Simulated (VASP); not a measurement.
Sn3IO7 (a cell with a defect), 11 atoms in the cell. The cell holds a defect, 11 atoms: a = 4.769 Å, b = 4.769 Å, c = 6.424 Å, α = 90.00°, β = 90.00°, γ = 90.00°. 

| Property | Result |
| --- | --- |
| Program | VASP 6.6.1 |
| Task | single point |
| Functional | PBEsol |
| Potentials or basis | VASP PAW PBE potentials, release 64 (Sn_d, O, I) |
| Cutoff | 520 eV |
| k mesh | 2 × 2 × 2, shifted |
| Occupations | fermi-dirac, width 0.05 eV |
| Spin | collinear spin |
| Starting moments | [0.0, 0.375, 0.375, 0.0, 0.0, 0.375, 0.375, 0.375, 0.375, 0.375, 0.375] μB |
| Dipole correction | no |
| Charge | -2 |
| Further INCAR settings | ALGO = Normal; EDIFF = 1e-06; NBANDS = 60; NELECT = 93.0 |

Potentials or basis: VASP PAW PBE potentials, release 64 (Sn_d, O, I).

Launch:

```bash
$ cat potpaw_PBE.64/Sn_d/POTCAR potpaw_PBE.64/O/POTCAR potpaw_PBE.64/I/POTCAR > POTCAR
$ mpirun -np 1 vasp_std > vasp.out
```

Hardware: 1 thread of Intel(R) Xeon(R) Processor (Emerald Rapids), with other jobs on the host.

Q: How long does it take, and how much memory?

A: Run time: 2.7 min on 1 thread of Intel(R) Xeon(R) Processor (Emerald Rapids), on a shared host, peak memory 0.3 GiB. Counts: scf iterations 18, k points 4.
